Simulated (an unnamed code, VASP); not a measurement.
## Two plane-wave programs on MoSeS

INCAR

```
SYSTEM = MoSeS
  ALGO = Normal
  DIPOL = 0.5 0.5 0.501
  EDIFF = 1E-6
  ENCUT = 400
  GGA = PE
  GGA_COMPAT = .False.
  IDIPOL = 3
  ISIF = 2
  ISMEAR = 0
  LASPH = .True.
  LCHARG = .False.
  LDIPOL = .True.
  LREAL = .False.
  LWAVE = .False.
  NBANDS = 20
  NELM = 120
  NELMDL = -8
  PREC = Accurate
  SIGMA = 0.02
```

The input KPOINTS:

```
k-points
0
Gamma
  12 12 1
  0 0 0
```

File POSCAR:

```
MoSeS
1.0
    3.2525112030      0.0000000000      0.0000000000
   -1.6262556010      2.8167573280      0.0000000000
    0.0000000000      0.0000000000     26.4619376370
Mo Se S
1 1 1
Direct
    0.0000000000      0.0000000000      0.5033212153
    0.3333333333      0.6666666667      0.4389506380
    0.3333333333      0.6666666667      0.5610493620
```

Input for the unnamed code:

```yaml
crystal:
  lattice:
    - [3.252511203, 0.0, 0.0]
    - [-1.626255601, 2.816757328, 0.0]
    - [0.0, 0.0, 26.461937637]
  atoms:
    - { symbol: Mo, position: [0.0, 0.0, 0.5033212153] }
    - { symbol: Se, position: [0.3333333333, 0.6666666667, 0.438950638] }
    - { symbol: S, position: [0.3333333333, 0.6666666667, 0.561049362] }
  periodic: [true, true, false]
basis:
  ecutwfc: 420
kpoints:
  mp_grid: { grid: [12, 12, 1] }
  band_path:
    path:
      - [0.0, 0.0, 0.0]
      - [0.013449026, 0.0, 0.0]
      - [0.486550974, 0.0, 0.0]
      - [0.055555556, 0.0, 0.0]
      - [0.111111111, 0.0, 0.0]
      - [0.166666667, 0.0, 0.0]
      - [0.222222222, 0.0, 0.0]
      - [0.277777778, 0.0, 0.0]
      - [0.333333333, 0.0, 0.0]
      - [0.388888889, 0.0, 0.0]
      - [0.444444444, 0.0, 0.0]
      - [0.5, 0.0, 0.0]
      - [0.492235201, 0.015529597, 0.0]
      - [0.341098132, 0.317803736, 0.0]
      - [0.481481481, 0.037037037, 0.0]
      - [0.462962963, 0.074074074, 0.0]
      - [0.444444444, 0.111111111, 0.0]
      - [0.425925926, 0.148148148, 0.0]
      - [0.407407407, 0.185185185, 0.0]
      - [0.388888889, 0.222222222, 0.0]
      - [0.37037037, 0.259259259, 0.0]
      - [0.351851852, 0.296296296, 0.0]
      - [0.333333333, 0.333333333, 0.0]
      - [0.325568535, 0.325568535, 0.0]
      - [0.007764799, 0.007764799, 0.0]
      - [0.296296296, 0.296296296, 0.0]
      - [0.259259259, 0.259259259, 0.0]
      - [0.222222222, 0.222222222, 0.0]
      - [0.185185185, 0.185185185, 0.0]
      - [0.148148148, 0.148148148, 0.0]
      - [0.111111111, 0.111111111, 0.0]
      - [0.074074074, 0.074074074, 0.0]
      - [0.037037037, 0.037037037, 0.0]
    npoints: 1
scf:
  occupations: { method: gaussian, width: 0.02 }
  n_extra_bands: 6
hamiltonian:
  xc: pbe
  pseudopotentials: { kind: paw, paw: { folder: soft_1 } }
output:
  eigenvalues: true
  forces: true
  stress: true
```

Alike in both runs: task single point; functional PBE; k mesh 12 × 12 × 1; occupations gaussian, width 0.02 eV; no spin polarisation.

|  | VASP | unnamed code |
| --- | --- | --- |
| version | VASP 6.6.1 | unnamed code |
| potentials or method | VASP PAW PBE potentials, release 64 (Mo_sv, Se, S), cutoff 400 eV | plane-wave PAW, scalar-relativistic |
| valence electrons in the cell | 26 | 36 |

```tsv
	VASP	unnamed code	unnamed code less VASP
gap on the k mesh at the Fermi level (eV)	1.55	1.55	-0.007
rms of the force components (eV/Å)	0.019	0.001	-0.0184
```

Atom by atom the forces differ by 0.019 eV/Å (rms over components). The functional is the same, so the differences come from potentials, cutoffs and numerics. VASP's potentials hold 26 valence electrons a cell and the unnamed code's 36, so a difference there can come from the potentials and not from the codes. The unnamed code's warnings: slab cell height set.

Time and hardware:

|  | unnamed code | VASP |
| --- | --- | --- |
| wall time | 1.6 s | not given |
| run on | 8 threads | 1 core |
| processor | AMD EPYC 9R45 (Zen 5) | Intel Xeon Platinum 8488C (Sapphire Rapids) |
| launch command | `dft run input.yaml --threads 8 --pin off --max-ram 22528MiB --backend cpu --events-out ev --progress --plain --runs-dir out` | `mpirun -np 1 vasp_std > vasp.out` |

Each run was timed once on a shared host, so it is rough. A time includes anything else that the run computed. The unnamed code was a development build. These times show the scale of the cost.
